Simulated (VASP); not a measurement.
# BaS (Fm-3m) in VASP: a series of runs

The runs below take BaS through single point, with PBEsol, PBE-based screened hybrid with 50 % exact exchange, PBE-based screened hybrid with 15 % exact exchange.

All numbers are computed with VASP 6.6.1; they aren't measurements. Logs are shortened: lines on timing, memory, paths and dates and some standing lists are left out, and cuts for length are marked.

## Step 1: The cell of the first run

The structure is cubic, space group Fm-3m (No. 225). The conventional cell has a = 6.424 Å, b = 6.424 Å, c = 6.424 Å, α = 90.00°, β = 90.00°, γ = 90.00°. Ba (site symmetry m-3m) has 6 S at 3.21 Å within 4.2 Å. S (site symmetry m-3m) has 6 Ba at 3.21 Å within 4.2 Å.

## Step 2: Single point, PBEsol

INCAR reads:

```
SYSTEM = BaS
PREC = Accurate
ENCUT = 520
EDIFF = 1E-6
ISMEAR = 0
SIGMA = 0.01
LREAL = .False.
LASPH = .True.
NELM = 60
ALGO = Normal
ISIF = 2
LWAVE = .False.
LCHARG = .True.
GGA = PS
LELF = .True.
LVHAR = .True.
NBANDS = 15
```

KPOINTS reads:

```
regular mesh
0
Gamma
  6 6 6
  0 0 0
```

POSCAR reads:

```
BaS
1.0
    0.0000000000      3.2119099263      3.2119099263
    3.2119099263      0.0000000000      3.2119099263
    3.2119099263      3.2119099263      0.0000000000
Ba S
1 1
Direct
    0.0000000000      0.0000000000      0.0000000000
    0.5000000000      0.5000000000      0.5000000000
```

Potentials or basis: VASP PAW PBE potentials, release 64 (Ba_sv, S).

Started as:

```bash
$ cat potpaw_PBE.64/Ba_sv/POTCAR potpaw_PBE.64/S/POTCAR > POTCAR
$ mpirun -np 1 vasp_std > vasp.out
```

OUTCAR:

```text
SYSTEM = BaS
   PREC = Accurate
   ENCUT = 520
   EDIFF = 1E-6
   ISMEAR = 0
   LREAL = .False.
   LASPH = .True.
   NELM = 60
   ISIF = 2
   GGA = PS

 ion  position               nearest neighbor table
   1  0.000  0.000  0.000-   2 3.21   2 3.21   2 3.21   2 3.21   2 3.21   2 3.21
   2  0.500  0.500  0.500-   1 3.21   1 3.21   1 3.21   1 3.21   1 3.21   1 3.21

  LATTYP: Found a face centered cubic cell.
 ALAT       =     6.4238198526

  Lattice vectors:

 A1 = (   0.0000000000,   3.2119099263,   3.2119099263)
 A2 = (   3.2119099263,   0.0000000000,   3.2119099263)
 A3 = (   3.2119099263,   3.2119099263,   0.0000000000)

Analysis of symmetry for initial positions (statically):
=====================================================================
 Subroutine PRICEL returns:
 Original cell was already a primitive cell.

 Routine SETGRP: Setting up the symmetry group for a
 face centered cubic supercell.

 Subroutine GETGRP returns: Found 48 space group operations
 (whereof 48 operations were pure point group operations)
 out of a pool of 48 trial point group operations.

The static configuration has the point symmetry O_h .

Analysis of symmetry for dynamics (positions and initial velocities):
=====================================================================
 Subroutine PRICEL returns:
 Original cell was already a primitive cell.

 Routine SETGRP: Setting up the symmetry group for a
 face centered cubic supercell.

 Subroutine GETGRP returns: Found 48 space group operations
 (whereof 48 operations were pure point group operations)
 out of a pool of 48 trial point group operations.

The dynamic configuration has the point symmetry O_h .

 Subroutine INISYM returns: Found 48 space group operations
 (whereof 48 operations are pure point group operations),
 and found     1 'primitive' translations

----------------------------------------------------------------------------------------

                                     Primitive cell

  volume of cell :      66.2705

  direct lattice vectors                    reciprocal lattice vectors
     0.000000000  3.211909926  3.211909926    -0.155670617  0.155670617  0.155670617
     3.211909926  0.000000000  3.211909926     0.155670617 -0.155670617  0.155670617
     3.211909926  3.211909926  0.000000000     0.155670617  0.155670617 -0.155670617

  length of vectors
     4.542326579  4.542326579  4.542326579     0.269629418  0.269629418  0.269629418

  position of ions in fractional coordinates (direct lattice)
     0.000000000  0.000000000  0.000000000
     0.500000000  0.500000000  0.500000000

  ion indices of the primitive-cell ions
   primitive index   ion index
                 1           1
                 2           2

----------------------------------------------------------------------------------------

 KPOINTS: regular mesh

Automatic generation of k-mesh.
 Grid dimensions read from file:
 generate k-points for:    6    6    6

 Generating k-lattice:

  Cartesian coordinates                     Fractional coordinates (reciprocal lattice)
    -0.025945103  0.025945103  0.025945103     0.166666667  0.000000000  0.000000000
     0.025945103 -0.025945103  0.025945103     0.000000000  0.166666667  0.000000000
     0.025945103  0.025945103 -0.025945103     0.000000000  0.000000000  0.166666667

  Length of vectors
     0.044938236  0.044938236  0.044938236

  Shift w.r.t. Gamma in fractional coordinates (k-lattice)
     0.000000000  0.000000000  0.000000000

 Subroutine IBZKPT returns following result:
 ===========================================

 Found     16 irreducible k-points:

 Following reciprocal coordinates:
            Coordinates               Weight
  0.000000  0.000000  0.000000      1.000000
  0.166667  0.000000  0.000000      8.000000
  0.333333  0.000000  0.000000      8.000000
  0.500000  0.000000  0.000000      4.000000
  0.166667  0.166667  0.000000      6.000000
  0.333333  0.166667  0.000000     24.000000
[... 8 lines left out ...]
 -0.333333  0.333333  0.166667     24.000000
 -0.333333  0.500000  0.166667     12.000000
   k-points           NKPTS =     16   k-points in BZ     NKDIM =     16   number of bands    NBANDS=     15
   number of dos      NEDOS =    301   number of ions     NIONS =      2
   total plane-waves  NPLWV =  46656
   dimension x,y,z NGX =    36 NGY =   36 NGZ =   36
   dimension x,y,z NGXF=    72 NGYF=   72 NGZF=   72
   ions per type =               1   1
   NGX,Y,Z   is equivalent  to a cutoff of  13.18, 13.18, 13.18 a.u.
   NGXF,Y,Z  is equivalent  to a cutoff of  26.35, 26.35, 26.35 a.u.
 SYSTEM =  BaS
   PREC   = accura    normal or accurate (medium, high low for compatibility)
   ISTART =      0    job   : 0-new  1-cont  2-samecut
   ICHARG =      2    charge: 1-file 2-atom 10-const
   ISPIN  =      1    spin polarized calculation?
   LNONCOLLINEAR =      F non collinear calculations
   LSORBIT =      F    spin-orbit coupling
   LASPH  =      T    aspherical Exc in radial PAW
   ENCUT  =  520.0 eV  38.22 Ry    6.18 a.u.   8.45  8.45  8.45*2*pi/ulx,y,z
   NELM   =     60;   NELMIN=  2; NELMDL= -5     # of ELM steps
   EDIFF  = 0.1E-05   stopping-criterion for ELM
   LREAL  =      F    real-space projection
   EDIFFG = 0.1E-04   stopping-criterion for IOM
   NSW    =      0    number of steps for IOM
   IBRION =     -1    ionic relax: 0-MD 1-quasi-New 2-CG
   NFREE  =      0    steps in history (QN), initial steepest desc. (CG)
   ISIF   =      2    stress and relaxation
   ISYM   =      2    0-nonsym 1-usesym 2-fastsym
   POTIM  = 0.5000    time-step for ionic-motion
   TEBEG  =    0.0;   TEEND  =   0.0 temperature during run
   PSTRESS=    0.0 pullay stress
   NELECT =      16.0000    total number of electrons
   NUPDOWN=      -1.0000    fix difference up-down
   EMIN   =  10.00;   EMAX   =-10.00  energy-range for DOS
   EFERMI =   0.00;   METHOD = LEGACY
   ISMEAR =     0;   SIGMA  =   0.01  broadening in eV -4-tet -1-fermi 0-gaus
   EFERMI_NEDOS =   21; number of points for ismear=-14 and -15
   IALGO  =     38    algorithm
   IMIX   =      4    mixing-type and parameters
     AMIX     =   0.40;   BMIX     =  1.00
     AMIX_MAG =   1.60;   BMIX_MAG =  1.00
  volume/ion in A,a.u.               =      33.14       223.61
  Fermi-wavevector in a.u.,A,eV,Ry     =   1.019393  1.926373 14.138647  1.039161
  Thomas-Fermi vector in A             =   2.152904
   LORBIT       =      0    0 simple, 1 ext, 2 COOP (PROOUT), +10 PAW based schemes
   GGA     = PS    functional components
   LHFCALC =     F    Hartree Fock is set to
   AEXX    =    0.0000 exact exchange contribution
   IVDW    =     0    specifies the selected vdW correction
   LEPSILON=     F    determine dielectric tensor
   LRPA    =     F    only Hartree local field effects (RPA)
 non-spin polarized calculation
 Gauss-broadening in eV      SIGMA  =   0.01
  energy-cutoff  :      520.00
  volume of cell :       66.27
 maximum number of plane-waves:      1807
 NGX is ok and might be reduce to    36

 number of electron      16.0000002 magnetization

 Free energy of the ion-electron system (eV)
  ---------------------------------------------------
  ext. energy  EPLUGINS =         0.00000000
  ---------------------------------------------------
  free energy    TOTEN  =       -10.71177816 eV

  energy without entropy =      -10.71177816  energy(sigma->0) =      -10.71177816

 E-fermi :   1.3876     XC(G=0):  -8.7520

 val. band max:        1.2549234372   @ k =   0.0000   0.0000   0.0000
 cond. band min:       3.2669097157   @ k =   0.5000   0.5000   0.0000
 fundamental gap:      2.0119862786
 Fermi energy:         1.3875741994

 k-point     1 :       0.0000    0.0000    0.0000
  band No.  band energies     occupation
      1     -24.8343      2.00000
      2      -9.8781      2.00000
      3      -9.8781      2.00000
      4      -9.8781      2.00000
      5      -9.0714      2.00000
      6       1.2549      2.00000
      7       1.2549      2.00000
      8       1.2549      2.00000
      9       4.5829      0.00000
     10       5.0379      0.00000
     11       5.0379      0.00000
     12       5.0379      0.00000
     13       5.9726      0.00000
     14       5.9726      0.00000
     15       9.7401      0.00000

 k-point     2 :       0.1667    0.0000    0.0000
  band No.  band energies     occupation
      1     -24.8239      2.00000
      2     -10.3062      2.00000
      3      -9.8877      2.00000
      4      -9.8877      2.00000
      5      -8.6197      2.00000
      6       0.5856      2.00000
      7       0.9152      2.00000
      8       0.9152      2.00000
      9       5.0435      0.00000
     10       5.4429      0.00000
     11       5.4429      0.00000
     12       5.5907      0.00000
     13       6.7387      0.00000
     14       6.7387      0.00000
     15      10.7992      0.00000

 k-point     3 :       0.3333    0.0000    0.0000
  band No.  band energies     occupation
      1     -24.8029      2.00000
      2     -10.7889      2.00000
      3      -9.9067      2.00000
      4      -9.9067      2.00000
      5      -8.0857      2.00000
      6      -0.3338      2.00000
      7       0.3941      2.00000
      8       0.3941      2.00000
      9       5.5843      0.00000
     10       6.5190      0.00000
     11       6.5190      0.00000
     12       7.0428      0.00000
     13       8.4605      0.00000
     14       8.4605      0.00000
     15      11.4248      0.00000

 k-point     4 :       0.5000    0.0000    0.0000
  band No.  band energies     occupation
      1     -24.7923      2.00000
      2     -10.9712      2.00000
      3      -9.9161      2.00000
      4      -9.9161      2.00000
      5      -7.8751      2.00000
      6      -0.7030      2.00000
      7       0.1805      2.00000
      8       0.1805      2.00000
      9       6.6655      0.00000
     10       6.7277      0.00000
     11       7.4533      0.00000
     12       7.4533      0.00000
     13      10.0523      0.00000
     14      10.0720      0.00000
     15      10.0727      0.00000
[... 163 lines left out ...]
 k-point    14 :       0.5000    0.3333    0.1667
  band No.  band energies     occupation
      1     -24.7896      2.00000
      2     -10.6346      2.00000
      3     -10.0845      2.00000
      4      -9.9870      2.00000
      5      -8.3222      2.00000
      6      -0.0650      2.00000
      7       0.4340      2.00000
      8       0.8441      2.00000
      9       4.6260      0.00000
     10       6.5937      0.00000
     11       7.3330      0.00000
     12       7.5871      0.00000
     13       8.4495      0.00000
     14       9.9110      0.00000
     15      10.1917      0.00000

 k-point    15 :      -0.3333    0.3333    0.1667
  band No.  band energies     occupation
      1     -24.7827      2.00000
      2     -10.6280      2.00000
      3     -10.1384      2.00000
      4     -10.0441      2.00000
      5      -8.3125      2.00000
      6      -0.0408      2.00000
      7       0.5420      2.00000
      8       0.5999      2.00000
      9       5.5922      0.00000
     10       5.7031      0.00000
     11       7.7351      0.00000
     12       8.1359      0.00000
     13       8.4779      0.00000
     14      10.4155      0.00000
     15      10.5237      0.00000

 k-point    16 :      -0.3333    0.5000    0.1667
  band No.  band energies     occupation
      1     -24.7796      2.00000
      2     -10.3207      2.00000
      3     -10.2787      2.00000
      4     -10.1365      2.00000
      5      -8.5739      2.00000
      6       0.3540      2.00000
      7       0.6929      2.00000
      8       0.8477      2.00000
      9       4.3574      0.00000
     10       6.6634      0.00000
     11       7.3003      0.00000
     12       8.0873      0.00000
     13       8.6667      0.00000
     14       9.3660      0.00000
     15      10.8501      0.00000

------------------------ aborting loop because EDIFF is reached ----------------------------------------

  FORCE on cell =-STRESS in cart. coord.  units (eV):
  Direction    XX          YY          ZZ          XY          YZ          ZX
  --------------------------------------------------------------------------------------
  -------------------------------------------------------------------------------------
  Total       -0.5137274     -0.5137274     -0.5137274     -0.0000000     -0.0000000      0.0000000
  in kB      -12.4200482    -12.4200482    -12.4200482     -0.0000000     -0.0000000      0.0000000
  external PRESSURE =     -12.4200482 kB  Pullay stress =       0.0000000 kB

 VOLUME and BASIS-vectors are now :
 -----------------------------------------------------------------------------
  energy-cutoff  :      520.00
  volume of cell :       66.27
      direct lattice vectors                 reciprocal lattice vectors
     0.000000000  3.211909926  3.211909926    -0.155670617  0.155670617  0.155670617
     3.211909926  0.000000000  3.211909926     0.155670617 -0.155670617  0.155670617
     3.211909926  3.211909926  0.000000000     0.155670617  0.155670617 -0.155670617

 POSITION                                       TOTAL-FORCE (eV/Angst)
 -----------------------------------------------------------------------------------
      0.00000      0.00000      0.00000         0.000000     -0.000000      0.000000
      3.21191      3.21191      3.21191        -0.000000      0.000000     -0.000000
 -----------------------------------------------------------------------------------
    total drift:                                0.000000      0.000000      0.000000

  FREE ENERGIE OF THE ION-ELECTRON SYSTEM (eV)
  ---------------------------------------------------
  free  energy   TOTEN  =       -10.7117781585 eV

  energy  without entropy=      -10.7117781585  energy(sigma->0) =      -10.71177816
```

It took 30 s on 1 thread of Oxide Virtual Turin-like, shared host; peak memory 0.17 GiB.

Results:

```yaml
Free_energy: -10.7118 eV
Pressure: -1.2 GPa
Band_gap_on_the_k_mesh: 2.01 eV (least direct gap 2.16 eV)
```

Caveat: the PAW data sets were made with another functional, which shifts forces and pressure a little; spin-orbit coupling is left out, which moves the levels of the heavy elements.

## Step 3: Single point, PBEsol

INCAR reads:

```
SYSTEM = BaS
PREC = Accurate ; ENCUT = 520
EDIFF = 1E-7 ; ISMEAR = 0
SIGMA = 0.01 ; LREAL = .FALSE.
LASPH = .TRUE. ; NELM = 100
ALGO = Normal ; ISIF = 2
LWAVE = .FALSE. ; LCHARG = .FALSE.
GGA = PS ; ISYM = 0
NBANDS = 15
```

KPOINTS reads:

```
Automatic mesh
0
Gamma
  6 6 6
  0.5 0.5 0.5
```

POSCAR is that of step 2.

Potentials or basis: VASP PAW PBE potentials, release 64 (Ba_sv, S).

Started as:

```bash
$ cat potpaw_PBE.64/Ba_sv/POTCAR potpaw_PBE.64/S/POTCAR > POTCAR
$ mpirun -np 1 vasp_std > vasp.out
```

Wall time 10 min (1 thread of Oxide Virtual Turin-like, shared host); peak memory 0.51 GiB.

The run converged. Its results:

```yaml
Free_energy: -10.7120 eV
Pressure: -1.2 GPa
Band_gap_on_the_k_mesh: 2.29 eV (least direct gap 2.41 eV)
```

Levels at points of the mesh, in eV from the valence-band top:
| k point | band 4 | band 5 | band 6 | band 7 | band 8 | band 9 | band 10 | band 11 | band 12 | band 13 |
| --- | --- | --- | --- | --- | --- | --- | --- | --- | --- | --- |
| (0.08, 0.08, 0.08) | -11.04 | -10.07 | -0.11 | 0.00 | 0.00 | 3.68 | 3.91 | 3.99 | 3.99 | 5.02 |

Caveat: the PAW data sets were made with another functional, which shifts forces and pressure a little; spin-orbit coupling is left out, which moves the levels of the heavy elements; a shifted mesh leaves out Γ, where band edges can lie. A k mesh can miss the band edges.

(Part 1 of 2 ends here.)
